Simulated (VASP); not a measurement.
A run of VASP 6.6.1:

POSCAR

```
TiCdH3
1.0
    2.3149890000     -1.7067600000     -4.2532290000
    0.0000000000      2.8761420000     -4.2532290000
    3.3788100000      1.7067600000      4.2532290000
Cd Ti H
2 2 6
Direct
    0.3420000000      0.3420000000      0.0260000000
    0.6580000000      0.6580000000      0.9740000000
    0.1560000000      0.1560000000      0.4680000000
    0.8440000000      0.8440000000      0.5320000000
    0.5400000000      0.9700000000      0.7700000000
    0.2600000000      0.5400000000      0.7700000000
    0.9700000000      0.2600000000      0.7700000000
    0.4600000000      0.0300000000      0.2300000000
    0.7400000000      0.4600000000      0.2300000000
    0.0300000000      0.7400000000      0.2300000000
```

File INCAR.step1:

```
PREC = Accurate
ENCUT = 400
EDIFF = 1E-5
ISMEAR = -1
SIGMA = 0.1
LREAL = False
LASPH = True
NELM = 120
ALGO = Normal
ISIF = 2
LWAVE = True
LCHARG = False
NBANDS = 38
GGA = PE
GGA_COMPAT = False
```

The input INCAR.step2:

```
PREC = Accurate
ENCUT = 400
EDIFF = 1E-6
ISMEAR = -1
SIGMA = 0.1
LREAL = False
LASPH = True
NELM = 120
ALGO = Normal
ISIF = 2
LWAVE = False
LCHARG = False
GGA = PE
LHFCALC = True
AEXX = 0.25
PRECFOCK = Fast
NBANDS = 38
ISTART = 1
GGA_COMPAT = False
```

File KPOINTS:

```
Automatic mesh
0
Gamma
  3 3 3
```

Potentials or basis: VASP PAW PBE potentials, release 64 (Cd, Ti_sv, H).

Launch:

```bash
$ cat potpaw_PBE.64/Cd/POTCAR potpaw_PBE.64/Ti_sv/POTCAR potpaw_PBE.64/H/POTCAR > POTCAR
$ cp INCAR.step1 INCAR
$ mpirun -np 1 vasp_std > vasp.out
$ cp INCAR.step2 INCAR
$ mpirun -np 1 vasp_std > vasp.out
```

Hardware: 1 thread of AMD EPYC 7R13 Processor (Zen 3), on a shared host.

Task: Estimate the wall time of this run.

Result: Wall time 17 min on 1 thread of AMD EPYC 7R13 Processor (Zen 3) (shared host), peak memory 0.2 GiB. Counts: k points 6.
